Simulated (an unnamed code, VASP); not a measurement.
# Ge in VASP and in the unnamed code

```
Ge
1.0
     0.01768    2.82877    2.82877
     2.82877    0.01768    2.82877
     2.84645    2.84645    0.00000
Ge
2
Direct
  0.50000 0.50000 0.50000
  0.75000 0.75000 0.75000
```

Change from the starting cell: strain +0.0125 x Voigt [0, 0, 0, 0, 0, 1], atoms carried along.

Alike in both runs: task single point; functional PBEsol; k mesh 14 × 14 × 14; occupations gaussian, width 0.15 eV; no spin polarisation.

```csv
,VASP,unnamed code
version,VASP 6.6.1,unnamed code
potentials or method,"VASP PAW PBE potentials, release 64 (Ge_d)","scalar-relativistic, plane waves, PAW"
plane-wave cutoff (eV),520,420
valence electrons in the cell,28,28
```

```tsv
	VASP	unnamed code	unnamed code less VASP
gap on the k mesh at the Fermi level (eV)	none	none	-
pressure (GPa)	0.6	0.7	+0.11
traceless stress, the component that is largest in VASP (GPa)	-1.04	-1.04	+0.001
rms of the force components (eV/Å)	0.063	0.063	+0.0006
```

VASP's potentials were made for PBE, not for PBEsol. Atom by atom the forces differ by 0.001 eV/Å (rms over components). A gap of «none» marks a metal or a gap that the smearing closes.

How long it took:

|  | VASP | unnamed code |
| --- | --- | --- |
| wall time | not given | 26 s |
| run on | 1 core | 1 thread |
| processor | Intel Xeon 8259CL | Intel Xeon at 2.7 GHz |
| launch command | `mpirun -np 1 vasp_std > vasp.out` | `dft run input.yaml --threads 1 --pin off --max-ram 2560MiB --backend cpu --events-out ev --progress --plain --runs-dir out` |

Each time is that of a single run on a shared host, so it is rough. A time includes anything else that the run computed. The unnamed code was a development build.
